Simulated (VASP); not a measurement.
# LiAlAg2Te6 (Fm-3m) in VASP: single point with PBE

Aim: the single point of LiAlAg2Te6 with PBE.

Program: VASP 6.6.1. These are calculated values, not measurements. Logs are shortened: lines on timing, memory, paths and dates and some standing lists are left out, and cuts for length are marked.

## Step 1: The cell of the first run

The structure is cubic, space group Fm-3m (No. 225). The conventional cell has a = 9.238 Å, b = 9.238 Å, c = 9.238 Å, α = 90.00°, β = 90.00°, γ = 90.00°. Ag (site symmetry -43m) has 12 Te at 3.27 Å and 4 Li at 4.00 Å and 4 Al at 4.00 Å within 4.3 Å. Li (site symmetry m-3m) has 6 Te at 2.48 Å within 3.3 Å. Within 2.8 Å of Al (site symmetry m-3m) lie 6 Te at 2.13 Å. Te (site symmetry 4mm) has 1 Al at 2.13 Å and 1 Li at 2.48 Å within 2.8 Å.

## Step 2: Single point, PBE

File INCAR:

```
PREC = Accurate
ENCUT = 520
EDIFF = 1E-6
ISMEAR = -1
SIGMA = 0.0204
LREAL = False
LASPH = True
NELM = 60
ALGO = Normal
ISIF = 2
LWAVE = False
LCHARG = True
GGA = PE
LELF = True
LVHAR = True
NBANDS = 43
```

File KPOINTS:

```
Automatic mesh
0
Gamma
  6 6 6
```

File POSCAR:

```
LiAlAg2Te6
1.0
    0.0000000000      4.6188910000      4.6188910000
    4.6188910000      0.0000000000      4.6188910000
    4.6188910000      4.6188910000      0.0000000000
Ag Li Al Te
2 1 1 6
Direct
    0.2500000000      0.2500000000      0.2500000000
    0.7500000000      0.7500000000      0.7500000000
    0.5000000000      0.5000000000      0.5000000000
    0.0000000000      0.0000000000      0.0000000000
    0.7689000000      0.2311000000      0.2311000000
    0.2311000000      0.7689000000      0.2311000000
    0.2311000000      0.7689000000      0.7689000000
    0.7689000000      0.2311000000      0.7689000000
    0.2311000000      0.2311000000      0.7689000000
    0.7689000000      0.7689000000      0.2311000000
```

Potentials or basis: VASP PAW PBE potentials, release 64 (Ag, Li_sv, Al, Te).

Launch:

```console
$ cat potpaw_PBE.64/Ag/POTCAR potpaw_PBE.64/Li_sv/POTCAR potpaw_PBE.64/Al/POTCAR potpaw_PBE.64/Te/POTCAR > POTCAR
$ mpirun -np 1 vasp_std > vasp.out
```

OUTCAR:

```text
PREC = Accurate
   ENCUT = 520
   EDIFF = 1E-6
   ISMEAR = -1
   LREAL = False
   LASPH = True
   NELM = 60
   ISIF = 2
   GGA = PE

 ion  position               nearest neighbor table
   1  0.250  0.250  0.250-   5 3.27   8 3.27  10 3.27   6 3.27   7 3.27  10 3.27   7 3.27   8 3.27
                             9 3.27   5 3.27   6 3.27   9 3.27
   2  0.750  0.750  0.750-   7 3.27   8 3.27  10 3.27   5 3.27   6 3.27  10 3.27   5 3.27   8 3.27
                             9 3.27   6 3.27   7 3.27   9 3.27
   3  0.500  0.500  0.500-   5 2.48   6 2.48   7 2.48   8 2.48   9 2.48  10 2.48
   4  0.000  0.000  0.000-   5 2.13   6 2.13   7 2.13   8 2.13   9 2.13  10 2.13
   5  0.769  0.231  0.231-   4 2.13   3 2.48   6 3.02   8 3.02   9 3.02  10 3.02   2 3.27   2 3.27
                             1 3.27   1 3.27  10 3.51   6 3.51   9 3.51   8 3.51
   6  0.231  0.769  0.231-   4 2.13   3 2.48   5 3.02   7 3.02   9 3.02  10 3.02   2 3.27   2 3.27
                             1 3.27   1 3.27   7 3.51   5 3.51   9 3.51  10 3.51
   7  0.231  0.769  0.769-   4 2.13   3 2.48   6 3.02   8 3.02   9 3.02  10 3.02   2 3.27   2 3.27
                             1 3.27   1 3.27   8 3.51   6 3.51  10 3.51   9 3.51
   8  0.769  0.231  0.769-   4 2.13   3 2.48   5 3.02   7 3.02   9 3.02  10 3.02   2 3.27   2 3.27
                             1 3.27   1 3.27   5 3.51   7 3.51  10 3.51   9 3.51
   9  0.231  0.231  0.769-   4 2.13   3 2.48   5 3.02   6 3.02   7 3.02   8 3.02   2 3.27   2 3.27
                             1 3.27   1 3.27   5 3.51   8 3.51   7 3.51   6 3.51
  10  0.769  0.769  0.231-   4 2.13   3 2.48   5 3.02   6 3.02   7 3.02   8 3.02   2 3.27   2 3.27
                             1 3.27   1 3.27   5 3.51   7 3.51   8 3.51   6 3.51

  LATTYP: Found a face centered cubic cell.
 ALAT       =     9.2377820000

  Lattice vectors:

 A1 = (   0.0000000000,   4.6188910000,   4.6188910000)
 A2 = (   4.6188910000,   0.0000000000,   4.6188910000)
 A3 = (   4.6188910000,   4.6188910000,   0.0000000000)

Analysis of symmetry for initial positions (statically):
=====================================================================
 Subroutine PRICEL returns:
 Original cell was already a primitive cell.

 Routine SETGRP: Setting up the symmetry group for a
 face centered cubic supercell.

 Subroutine GETGRP returns: Found 48 space group operations
 (whereof 48 operations were pure point group operations)
 out of a pool of 48 trial point group operations.

The static configuration has the point symmetry O_h .

Analysis of symmetry for dynamics (positions and initial velocities):
=====================================================================
 Subroutine PRICEL returns:
 Original cell was already a primitive cell.

 Routine SETGRP: Setting up the symmetry group for a
 face centered cubic supercell.

 Subroutine GETGRP returns: Found 48 space group operations
 (whereof 48 operations were pure point group operations)
 out of a pool of 48 trial point group operations.

The dynamic configuration has the point symmetry O_h .

 Subroutine INISYM returns: Found 48 space group operations
 (whereof 48 operations are pure point group operations),
 and found     1 'primitive' translations

----------------------------------------------------------------------------------------

                                     Primitive cell

  volume of cell :     197.0803

  direct lattice vectors                    reciprocal lattice vectors
     0.000000000  4.618891000  4.618891000    -0.108251093  0.108251093  0.108251093
     4.618891000  0.000000000  4.618891000     0.108251093 -0.108251093  0.108251093
     4.618891000  4.618891000  0.000000000     0.108251093  0.108251093 -0.108251093

  length of vectors
     6.532098295  6.532098295  6.532098295     0.187496393  0.187496393  0.187496393

  position of ions in fractional coordinates (direct lattice)
     0.250000000  0.250000000  0.250000000
     0.750000000  0.750000000  0.750000000
     0.500000000  0.500000000  0.500000000
     0.000000000  0.000000000  0.000000000
     0.768900000  0.231100000  0.231100000
     0.231100000  0.768900000  0.231100000
     0.231100000  0.768900000  0.768900000
     0.768900000  0.231100000  0.768900000
     0.231100000  0.231100000  0.768900000
     0.768900000  0.768900000  0.231100000

  ion indices of the primitive-cell ions
   primitive index   ion index
                 1           1
                 2           2
                 3           3
                 4           4
                 5           5
                 6           6
                 7           7
                 8           8
                 9           9
                10          10

----------------------------------------------------------------------------------------

 KPOINTS: Automatic mesh

Automatic generation of k-mesh.
 Grid dimensions read from file:
 generate k-points for:    6    6    6

 Generating k-lattice:

  Cartesian coordinates                     Fractional coordinates (reciprocal lattice)
    -0.018041849  0.018041849  0.018041849     0.166666667  0.000000000  0.000000000
     0.018041849 -0.018041849  0.018041849     0.000000000  0.166666667  0.000000000
     0.018041849  0.018041849 -0.018041849     0.000000000  0.000000000  0.166666667

  Length of vectors
     0.031249399  0.031249399  0.031249399

  Shift w.r.t. Gamma in fractional coordinates (k-lattice)
     0.000000000  0.000000000  0.000000000

 Subroutine IBZKPT returns following result:
 ===========================================

 Found     16 irreducible k-points:

 Following reciprocal coordinates:
            Coordinates               Weight
  0.000000  0.000000  0.000000      1.000000
  0.166667  0.000000  0.000000      8.000000
  0.333333  0.000000  0.000000      8.000000
  0.500000  0.000000  0.000000      4.000000
  0.166667  0.166667  0.000000      6.000000
  0.333333  0.166667  0.000000     24.000000
[... 8 lines left out ...]
 -0.333333  0.333333  0.166667     24.000000
 -0.333333  0.500000  0.166667     12.000000
   k-points           NKPTS =     16   k-points in BZ     NKDIM =     16   number of bands    NBANDS=     43
   number of dos      NEDOS =    301   number of ions     NIONS =     10
   total plane-waves  NPLWV = 125000
   dimension x,y,z NGX =    50 NGY =   50 NGZ =   50
   dimension x,y,z NGXF=   100 NGYF=  100 NGZF=  100
   ions per type =               2   1   1   6
   NGX,Y,Z   is equivalent  to a cutoff of  12.73, 12.73, 12.73 a.u.
   NGXF,Y,Z  is equivalent  to a cutoff of  25.45, 25.45, 25.45 a.u.
 SYSTEM =  unknown system
   PREC   = accura    normal or accurate (medium, high low for compatibility)
   ISTART =      0    job   : 0-new  1-cont  2-samecut
   ICHARG =      2    charge: 1-file 2-atom 10-const
   ISPIN  =      1    spin polarized calculation?
   LNONCOLLINEAR =      F non collinear calculations
   LSORBIT =      F    spin-orbit coupling
   LASPH  =      T    aspherical Exc in radial PAW
   ENCUT  =  520.0 eV  38.22 Ry    6.18 a.u.  12.15 12.15 12.15*2*pi/ulx,y,z
   NELM   =     60;   NELMIN=  2; NELMDL= -5     # of ELM steps
   EDIFF  = 0.1E-05   stopping-criterion for ELM
   LREAL  =      F    real-space projection
   EDIFFG = 0.1E-04   stopping-criterion for IOM
   NSW    =      0    number of steps for IOM
   IBRION =     -1    ionic relax: 0-MD 1-quasi-New 2-CG
   NFREE  =      0    steps in history (QN), initial steepest desc. (CG)
   ISIF   =      2    stress and relaxation
   ISYM   =      2    0-nonsym 1-usesym 2-fastsym
   POTIM  = 0.5000    time-step for ionic-motion
   TEBEG  =    0.0;   TEEND  =   0.0 temperature during run
   PSTRESS=    0.0 pullay stress
   NELECT =      64.0000    total number of electrons
   NUPDOWN=      -1.0000    fix difference up-down
   EMIN   =  10.00;   EMAX   =-10.00  energy-range for DOS
   EFERMI =   0.00;   METHOD = LEGACY
   ISMEAR =    -1;   SIGMA  =   0.02  broadening in eV -4-tet -1-fermi 0-gaus
   EFERMI_NEDOS =   21; number of points for ismear=-14 and -15
   IALGO  =     38    algorithm
   IMIX   =      4    mixing-type and parameters
     AMIX     =   0.40;   BMIX     =  1.00
     AMIX_MAG =   1.60;   BMIX_MAG =  1.00
  volume/ion in A,a.u.               =      19.71       133.00
  Fermi-wavevector in a.u.,A,eV,Ry     =   1.125262  2.126437 17.227905  1.266215
  Thomas-Fermi vector in A             =   2.261938
   LORBIT       =      0    0 simple, 1 ext, 2 COOP (PROOUT), +10 PAW based schemes
   GGA     = PE    functional components
   LHFCALC =     F    Hartree Fock is set to
   AEXX    =    0.0000 exact exchange contribution
   IVDW    =     0    specifies the selected vdW correction
   LEPSILON=     F    determine dielectric tensor
   LRPA    =     F    only Hartree local field effects (RPA)
 non-spin polarized calculation
  energy-cutoff  :      520.00
  volume of cell :      197.08
 maximum number of plane-waves:      5346
 NGX is ok and might be reduce to    50

 number of electron      64.0000015 magnetization

 Free energy of the ion-electron system (eV)
  ---------------------------------------------------
  ext. energy  EPLUGINS =         0.00000000
  ---------------------------------------------------
  free energy    TOTEN  =       -13.41217315 eV

  energy without entropy =      -13.40547209  energy(sigma->0) =      -13.40882262

 E-fermi :   9.8017     XC(G=0): -10.9272

 val. band max:        9.7993748806   @ k =   0.5000   0.3333   0.1667
 cond. band min:       9.8285266700   @ k =   0.1667   0.1667   0.0000
 fundamental gap:      0.0291517894
 Fermi energy:         9.8016945495

 k-point     1 :       0.0000    0.0000    0.0000
  band No.  band energies     occupation
      1     -36.5381      2.00000
      2      -6.3134      2.00000
      3      -2.7790      2.00000
      4      -2.7790      2.00000
      5      -2.7790      2.00000
      6      -0.5205      2.00000
[... 35 lines left out ...]
     42      15.2653      0.00000
     43      15.3370      0.00000

 k-point     2 :       0.1667    0.0000    0.0000
  band No.  band energies     occupation
      1     -36.5382      2.00000
      2      -6.2535      2.00000
      3      -3.0090      2.00000
      4      -2.7513      2.00000
      5      -2.7513      2.00000
      6      -0.6805      2.00000
[... 35 lines left out ...]
     42      15.5665      0.00000
     43      15.6162      0.00000

 k-point     3 :       0.3333    0.0000    0.0000
  band No.  band energies     occupation
      1     -36.5382      2.00000
      2      -6.1174      2.00000
      3      -3.4275      2.00000
      4      -2.6876      2.00000
      5      -2.6876      2.00000
      6      -0.9692      2.00000
[... 35 lines left out ...]
     42      14.4477      0.00000
     43      16.3030      0.00000

 k-point     4 :       0.5000    0.0000    0.0000
  band No.  band energies     occupation
      1     -36.5382      2.00000
      2      -6.0383      2.00000
      3      -3.6278      2.00000
      4      -2.6501      2.00000
      5      -2.6501      2.00000
      6      -1.1049      2.00000
[... 495 lines left out ...]
     42      15.0673      0.00000
     43      15.4189      0.00000

 k-point    15 :      -0.3333    0.3333    0.1667
  band No.  band energies     occupation
      1     -36.5382      2.00000
      2      -5.9687      2.00000
      3      -3.3896      2.00000
      4      -3.0239      2.00000
      5      -2.8802      2.00000
      6      -1.3351      2.00000
[... 35 lines left out ...]
     42      14.9008      0.00000
     43      15.4897      0.00000

 k-point    16 :      -0.3333    0.5000    0.1667
  band No.  band energies     occupation
      1     -36.5382      2.00000
      2      -5.9448      2.00000
      3      -3.2025      2.00000
      4      -3.1073      2.00000
      5      -3.0563      2.00000
      6      -1.5901      2.00000
[... 35 lines left out ...]
     42      14.5577      0.00000
     43      14.8234      0.00000

------------------------ aborting loop because EDIFF is reached ----------------------------------------

  FORCE on cell =-STRESS in cart. coord.  units (eV):
  Direction    XX          YY          ZZ          XY          YZ          ZX
  --------------------------------------------------------------------------------------
  -------------------------------------------------------------------------------------
  Total       57.6939153     57.6939153     57.6939153     -0.0000000     -0.0000000      0.0000000
  in kB      469.0265835    469.0265835    469.0265835     -0.0000000     -0.0000000      0.0000000
  external PRESSURE =     469.0265835 kB  Pullay stress =       0.0000000 kB

 VOLUME and BASIS-vectors are now :
 -----------------------------------------------------------------------------
  energy-cutoff  :      520.00
  volume of cell :      197.08
      direct lattice vectors                 reciprocal lattice vectors
     0.000000000  4.618891000  4.618891000    -0.108251093  0.108251093  0.108251093
     4.618891000  0.000000000  4.618891000     0.108251093 -0.108251093  0.108251093
     4.618891000  4.618891000  0.000000000     0.108251093  0.108251093 -0.108251093

 POSITION                                       TOTAL-FORCE (eV/Angst)
 -----------------------------------------------------------------------------------
      2.30945      2.30945      2.30945         0.000000      0.000000      0.000000
      6.92834      6.92834      6.92834         0.000000     -0.000000     -0.000000
      4.61889      4.61889      4.61889         0.000000     -0.000000     -0.000000
      0.00000      0.00000      0.00000         0.000000     -0.000000     -0.000000
      2.13485      4.61889      4.61889         9.682639     -0.000000      0.000000
      4.61889      2.13485      4.61889         0.000000      9.682639      0.000000
      7.10293      4.61889      4.61889        -9.682639     -0.000000      0.000000
      4.61889      7.10293      4.61889         0.000000     -9.682639      0.000000
      4.61889      4.61889      2.13485         0.000000     -0.000000      9.682639
      4.61889      4.61889      7.10293         0.000000     -0.000000     -9.682639
 -----------------------------------------------------------------------------------
    total drift:                               -0.000000     -0.000000      0.000000

  FREE ENERGIE OF THE ION-ELECTRON SYSTEM (eV)
  ---------------------------------------------------
  free  energy   TOTEN  =       -13.4121731463 eV

  energy  without entropy=      -13.4054720902  energy(sigma->0) =      -13.40882262
```

Wall time 3.7 min (1 thread of Intel Xeon 8481C, shared host); peak memory 0.42 GiB.

What came out:

```
Free energy            : -13.4122 eV
Largest force          : 9.683 eV/Å
Band gap on the k mesh : zero (bands 32 and 33 overlap by 0.95 eV)
```

Forces in eV/Å, atoms in the order of the input:
```
Ag   0.000  0.000  0.000
Ag   0.000  0.000  0.000
Li   0.000  0.000  0.000
Al   0.000  0.000  0.000
Te   9.683  0.000  0.000
Te   0.000  9.683  0.000
Te  -9.683  0.000  0.000
Te   0.000 -9.683  0.000
Te   0.000  0.000  9.683
Te   0.000  0.000 -9.683
```

Levels at points of the mesh, in eV from the Fermi level:
```csv
k point,band 30,band 31,band 32,band 33,band 34,band 35
"(0.00, 0.00, 0.00)",-0.02,-0.02,-0.02,0.28,0.28,2.51
"(0.50, 0.00, 0.00)",-0.22,0.65,0.65,0.95,1.05,1.42
"(0.50, 0.50, 0.00)",-1.02,-1.02,0.18,0.34,0.34,1.55
```

Caveat: the cutoff is under 1.25 times the usual one of these potentials, so pressure, stress and relaxed cells hold a basis-set (Pulay) error; spin-orbit coupling is left out, which moves the levels of the heavy elements; forces of over 1 eV/Å act on the atoms, so gaps and moduli don't describe the material at rest.

The gap in the log of VASP goes by the Fermi energy; the results here count the filled bands.